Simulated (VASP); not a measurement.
CoO: single point with PBE+U

Crystal: CoO.

```
Co O
1.0
     1.55407    0.89724    2.51869
    -1.55407    0.89724    2.51869
     0.00000   -1.79448    2.51869
Co O
1 1
Direct
  0.00000 0.00000 0.00000
  0.50000 0.50000 0.50000
```

* Program: VASP 6.6.1
* Task: single point
* Functional: PBE
* Potentials or basis: VASP PAW PBE potentials, release 64 (Co, O)
* Cutoff: 520 eV
* k mesh: 12 × 12 × 12
* Occupations: gaussian, width 0.02 eV
* Spin: no spin polarisation
* Hubbard terms: Co d U = 3.32 eV

```
Pressure               : -28.1 GPa
Band gap on the k mesh : zero (an odd number of electrons rules out a gap without spin polarisation)
```

Stress tensor (GPa, compression positive):
```
-28.46   0.00   0.00
  0.00 -28.46   0.00
  0.00   0.00 -27.32
```

Levels at points of the mesh, in eV from the Fermi level:
```csv
k point,band 4,band 5,band 6,band 7,band 8,band 9,band 10,band 11
"(0.00, 0.00, 0.00)",-3.01,-2.81,-2.81,-2.79,-0.73,-0.73,0.82,16.66
"(0.50, 0.00, 0.00)",-4.83,-2.02,-1.99,-1.67,1.43,1.45,5.09,8.68
"(0.50, 0.50, 0.00)",-4.06,-3.57,-1.90,-1.89,-0.37,-0.08,5.85,9.32
"(0.50, 0.50, 0.50)",-4.89,-2.00,-2.00,-1.65,1.45,1.45,5.04,8.78
```

Eigenvalues of the final occupation matrices:
```
    site  spin  trace               eigenvalues
site 1 d     1   3.65  0.39 0.39 0.96 0.96 0.96
site 1 d     2   3.65  0.39 0.39 0.96 0.96 0.96
```

It took 100 s on 1 thread of Intel Xeon 8259CL (shared host), peak memory 0.18 GiB.

Caveat: the cell stands under tension; an odd number of electrons without spin polarisation forces a metal; a magnetic or distorted state may lie lower; the run has no spin polarisation; U without spin polarisation on a metal has little footing. Spin polarisation is off, so any magnetic state and its effect on volume and gap are missing.
